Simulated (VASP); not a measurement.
Here is a VASP 6.6.1 calculation.

POSCAR

```
Al2Au
1.0
    0.0000000000      3.0000000000      3.0000000000
    3.0000000000      0.0000000000      3.0000000000
    3.0000000000      3.0000000000      0.0000000000
Au Al
1 2
Direct
    0.0000000000      0.0000000000      0.0000000000
    0.7500000000      0.7500000000      0.7500000000
    0.2500000000      0.2500000000      0.2500000000
```

File INCAR.step1:

```
SYSTEM = Al2Au
ALGO = Normal
EDIFF = 1E-5
ENCUT = 520
GGA = PE
ISIF = 2
ISMEAR = -1
LASPH = .True.
LREAL = .False.
LWAVE = .True.
NBANDS = 16
NELM = 80
PREC = Accurate
SIGMA = 0.05
```

The input INCAR.step2:

```
SYSTEM = Al2Au
ALGO = Normal
EDIFF = 1E-6
ENCUT = 520
GGA = PE
HFSCREEN = 0.2079
ISIF = 2
ISMEAR = -1
ISTART = 1
LASPH = .True.
LCHARG = .True.
LELF = .True.
LHFCALC = .True.
LREAL = .False.
LVHAR = .True.
LWAVE = .False.
NBANDS = 16
NELM = 80
PREC = Accurate
PRECFOCK = Normal
SIGMA = 0.05
```

KPOINTS

```
k-points
0
Gamma
  4 4 4
  0 0 0
```

Potentials or basis: VASP PAW PBE potentials, release 64 (Au, Al).

Run with:

```bash
$ cat potpaw_PBE.64/Au/POTCAR potpaw_PBE.64/Al/POTCAR > POTCAR
$ cp INCAR.step1 INCAR
$ mpirun -np 1 vasp_std > vasp.out
$ cp INCAR.step2 INCAR
$ mpirun -np 1 vasp_std > vasp.out
```

Task: Predict the pressure.

Result: 0.0 GPa.

Task: What does it give for the band gap on the k mesh?

Result: Zero (an odd number of electrons rules out a gap without spin polarisation).

Caveat: the k points lie up to 0.45 Å⁻¹ apart, too coarse for converged energies and pressures of a metal; the PAW data sets were made with another functional, which shifts forces and pressure a little; spin-orbit coupling is left out, which moves the levels of the heavy elements.

Run time: the HSE06 single point behind this (3 atoms in its input) needed 12 min of wall time on one MPI rank of Intel Xeon 8259CL. The host was shared with other jobs, which can slow a run.
